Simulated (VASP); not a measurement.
Input of a VASP 6.6.1 run:

File INCAR:

```
PREC = Accurate
ENCUT = 700
EDIFF = 1E-7
ISMEAR = -1
SIGMA = 0.02
LREAL = F
LASPH = T
NELM = 120
ALGO = Normal
ISIF = 3
LWAVE = F
LCHARG = F
LDIPOL = T
IDIPOL = 3
DIPOL = 0.5 0.5 0.319
GGA = CA
IBRION = 2
NSW = 80
EDIFFG = -0.005
GGA_COMPAT = F
NELMIN = 4
NELMDL = -8
LATTICE_CONSTRAINTS = .TRUE. .TRUE. .FALSE.
```

KPOINTS

```
Automatic mesh
0
Gamma
  12 12 1
```

File POSCAR:

```
CdF2
1.0
    3.5525346341      0.0000000000      0.0000000000
   -1.7762673170      3.0765852409      0.0000000000
    0.0000000000      0.0000000000     28.2548392816
Cd F
1 2
Direct
    0.0000000000      0.0000000000      0.3185295061
    0.3333333333      0.6666666667      0.3537353784
    0.6666666667      0.3333333333      0.2833236337
```

Potentials or basis: VASP PAW LDA potentials, release 64 (Cd, F).

Launch:

```bash
$ cat potpaw_LDA.64/Cd/POTCAR potpaw_LDA.64/F/POTCAR > POTCAR
$ mpirun -np 1 vasp_std > vasp.out
```

(1) Predict the band gap on the k mesh.

(2) Predict the space group after relaxing (to 0.1 Å).

(3) What does it give for the relaxed cell?

Results:

(1) 3.78 eV.

(2) P-3m1 (No. 164).

(3) a = 3.453 Å, b = 3.453 Å, c = 28.255 Å, α = 90.00°, β = 90.00°, γ = 120.00°.

Caveat: the relaxation moved the vacuum too, so the length across it says nothing of the material.

The LDA cell relaxation behind this (3 atoms in its input) needed 11 min on one MPI rank of Intel Xeon 6975P-C (Granite Rapids). The host was shared with other jobs.
